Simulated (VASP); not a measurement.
Na, 1 atom in the cell. It takes space group Im-3m (No. 229, cubic). Conventional cell: a = 4.160 Å, b = 4.160 Å, c = 4.160 Å, α = 90.00°, β = 90.00°, γ = 90.00°. Na (site symmetry m-3m) has 14 Na at 3.60 to 4.16 Å within 4.7 Å.  This cell differs from its parent crystal: volume scaled by 0.975.

| Property | Result |
| --- | --- |
| Program | VASP 6.6.1 |
| Task | single point |
| Functional | PBE |
| Potentials or basis | VASP PAW PBE potentials, release 64 (Na_pv) |
| Cutoff | 520 eV |
| k mesh | 13 × 13 × 13 |
| Occupations | fermi-dirac, width 0.08 eV |
| Spin | no spin polarisation |
| Dipole correction | no |
| Further INCAR settings | ALGO = Normal; EDIFF = 1e-07; NBANDS = 10 |

Potentials or basis: VASP PAW PBE potentials, release 64 (Na_pv).

The run is started by

```bash
$ cat potpaw_PBE.64/Na_pv/POTCAR > POTCAR
$ mpirun -np 1 vasp_std > vasp.out
```

Hardware: 1 thread of Intel(R) Xeon(R) 6975P-C (Granite Rapids) (shared host).

**Question.** How long does it take, and how much memory?

**Answer.** It took 8.1 s on 1 thread of Intel(R) Xeon(R) 6975P-C (Granite Rapids), with other jobs on the host, peak memory 0.16 GiB. Counts: scf iterations 10, k points 84.
